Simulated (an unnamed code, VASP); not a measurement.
## Two plane-wave programs on SnSe

Contents of POSCAR:

```
SnSe
1.0
    4.2424741449      0.0000000000      0.0000000000
    0.0000000000      4.2424741449      0.0000000000
    0.0000000000      0.0000000000     10.9906921300
Sn Se
2 2
Direct
    0.5000000000      0.0000000000      0.3722291100
    0.0000000000      0.5000000000      0.6277708900
    0.5000000000      0.0000000000      0.6160394900
    0.0000000000      0.5000000000      0.3839605100
```

Contents of INCAR.step1:

```
  ALGO = Normal
  EDIFF = 1E-4
  ENCUT = 520
  GGA = PE
  ISMEAR = 0
  LASPH = True
  LCHARG = False
  LREAL = False
  LWAVE = True
  NBANDS = 28
  NELM = 100
  PREC = Accurate
  SIGMA = 0.05
```

Contents of INCAR.step2:

```
  ALGO = Normal
  EDIFF = 1E-6
  ENCUT = 520
  ISIF = 2
  ISMEAR = 0
  ISTART = 1
  LASPH = True
  LCHARG = False
  LMIXTAU = True
  LREAL = False
  LWAVE = False
  METAGGA = R2SCAN
  NBANDS = 28
  NELM = 100
  PREC = Accurate
  SIGMA = 0.05
```

File KPOINTS:

```
k-points
0
Gamma
  6 6 4
```

Input for the unnamed code:

```yaml
crystal:
  lattice:
    - [4.2424741449, 0.0, 0.0]
    - [0.0, 4.2424741449, 0.0]
    - [0.0, 0.0, 10.99069213]
  atoms:
    - { symbol: Sn, position: [0.5, 0.0, 0.37222911] }
    - { symbol: Sn, position: [0.0, 0.5, 0.62777089] }
    - { symbol: Se, position: [0.5, 0.0, 0.61603949] }
    - { symbol: Se, position: [0.0, 0.5, 0.38396051] }
basis:
  ecutwfc: 520.0
kpoints:
  mp_grid: { grid: [6, 6, 4] }
hamiltonian:
  xc: r2scan
scf:
  occupations: { method: gaussian, width: 0.05 }
output:
  forces: true
  stress: true
  eigenvalues: true
  write_density: true
  write_potential: true
  elf: true
  volumetric_format: npy
```

Change from the starting cell: strain -0.0100 x Voigt [1, 1, 0, 0, 0, 0], atoms carried along.

Alike in both runs: task single point; functional r2SCAN; k mesh 6 × 6 × 4; occupations gaussian, width 0.05 eV; no spin polarisation.

```csv
,VASP,unnamed code
version,VASP 6.6.1,unnamed code
potentials or method,"VASP PAW PBE potentials, release 64 (Sn_d, Se)","scalar-relativistic, plane waves, PAW"
plane-wave cutoff (eV),520,520
valence electrons in the cell,40,60
```

```csv
,VASP,unnamed code,unnamed code less VASP
gap on the k mesh at the Fermi level (eV),1.65,1.66,+0.006
least direct gap on the mesh (eV),1.76,1.77,+0.006
rms of the force components (eV/Å),0.035,0.028,-0.0067
```

VASP's potentials were made for PBE, not for r2SCAN. Atom by atom the forces differ by 0.008 eV/Å (rms over components). With one functional, cell and mesh, what is left measures potentials, basis and numerics. VASP's potentials hold 40 valence electrons a cell and the unnamed code's 60, so a difference there can come from the potentials and not from the codes. The unnamed code's warnings: xc potential rough in thin density.

Time and hardware:

|  | unnamed code | VASP |
| --- | --- | --- |
| wall time | 20 s | not given |
| run on | 1 thread | 1 core |
| processor | Intel Xeon 6975P-C (Granite Rapids) | AMD EPYC 9R45 (Zen 5) |
| launch command | `dft run input.yaml --threads 1 --pin off --max-ram 2560MiB --backend cpu --events-out ev --progress --plain --runs-dir out` | `mpirun -np 1 vasp_std > vasp.out` |

Each run was timed once on a shared host, so it is rough. A time includes anything else that the run computed. The unnamed code was a development build. These times show the scale of the cost.
